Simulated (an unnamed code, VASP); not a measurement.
# Two plane-wave programs on NaCaI3

File POSCAR:

```
NaCaI3
1.0
    6.1258977403      0.0000000000      0.0000000000
    0.0000000000      6.1258977403      0.0000000000
    0.0000000000      0.0000000000      6.1258977403
Na Ca I
1 1 3
Direct
    0.0000000000      0.0000000000      0.0000000000
    0.5000000000      0.5000000000      0.5000000000
    0.5000000000      0.5000000000      0.0000000000
    0.5000000000      0.0000000000      0.5000000000
    0.0000000000      0.5000000000      0.5000000000
```

File INCAR.step1:

```
SYSTEM = NaCaI3
ALGO = Normal
EDIFF = 1E-4
ENCUT = 520
GGA = PE
ISMEAR = 0
LASPH = .TRUE.
LCHARG = .FALSE.
LREAL = .FALSE.
LWAVE = .TRUE.
NBANDS = 27
NELM = 100
PREC = Accurate
SIGMA = 0.01
```

Contents of INCAR.step2:

```
SYSTEM = NaCaI3
ALGO = Normal
EDIFF = 1E-7
ENCUT = 520
ISIF = 2
ISMEAR = 0
ISTART = 1
LASPH = .TRUE.
LCHARG = .FALSE.
LMIXTAU = .TRUE.
LREAL = .FALSE.
LWAVE = .FALSE.
METAGGA = R2SCAN
NBANDS = 27
NELM = 100
PREC = Accurate
SIGMA = 0.01
```

Contents of KPOINTS:

```
k-points
0
G
  4 4 4
  0 0 0
```

Input for the unnamed code:

```yaml
crystal:
  lattice:
    - [6.1258977403, 0.0, 0.0]
    - [0.0, 6.1258977403, 0.0]
    - [0.0, 0.0, 6.1258977403]
  atoms:
    - { symbol: Na, position: [0.0, 0.0, 0.0] }
    - { symbol: Ca, position: [0.5, 0.5, 0.5] }
    - { symbol: I, position: [0.5, 0.5, 0.0] }
    - { symbol: I, position: [0.5, 0.0, 0.5] }
    - { symbol: I, position: [0.0, 0.5, 0.5] }
kpoints:
  mp_grid: { grid: [4, 4, 4] }
  band_path:
    path: [[0.0, 0.0, 0.0], [0.0, 0.5, 0.0], [0.5, 0.5, 0.0], [0.5, 0.5, 0.5]]
    npoints: 1
hamiltonian:
  xc: r2scan
scf:
  occupations: { method: fixed }
  n_extra_bands: 5
output:
  forces: true
  stress: true
  eigenvalues: true
```

Alike in both runs: task single point; functional r2SCAN; k mesh 4 × 4 × 4; no spin polarisation.

```csv
,VASP,unnamed code
version,VASP 6.6.1,unnamed code
potentials or method,"VASP PAW PBE potentials, release 64 (Na_pv, Ca_sv, I)","plane waves, PAW"
plane-wave cutoff (eV),520,500
occupations,"gaussian, width 0.01 eV",fixed
valence electrons in the cell,38,70
```

VASP gave:

| Item | Value |
| --- | --- |
| gap on the k mesh at the Fermi level (eV) | 3.07 |
| pressure (GPa) | 0.0 |

**Question.** What did the unnamed code give for the same quantities?

**Answer.** gap on the k mesh at the Fermi level (eV): 3.08; pressure (GPa): 0.0.

VASP's potentials were made for PBE, not for r2SCAN. VASP's potentials hold 38 valence electrons a cell and the unnamed code's 70, so a difference there can come from the potentials and not from the codes.

Neither program's run includes spin-orbit coupling.

How long it took:

|  | unnamed code | VASP |
| --- | --- | --- |
| wall time | 7 s | not given |
| run on | 2 threads | 1 core |
| processor | Arm Neoverse V2 | Intel Xeon 6975P-C (Granite Rapids) |
| launch command | `dft run input.yaml --threads 2 --pin off --max-ram 3686MiB --backend cpu --events-out ev --progress --plain --runs-dir out` | `mpirun -np 1 vasp_std > vasp.out` |

Each time is that of a single run on a shared host, so it is rough. A time includes anything else that the run computed. The unnamed code was a development build.
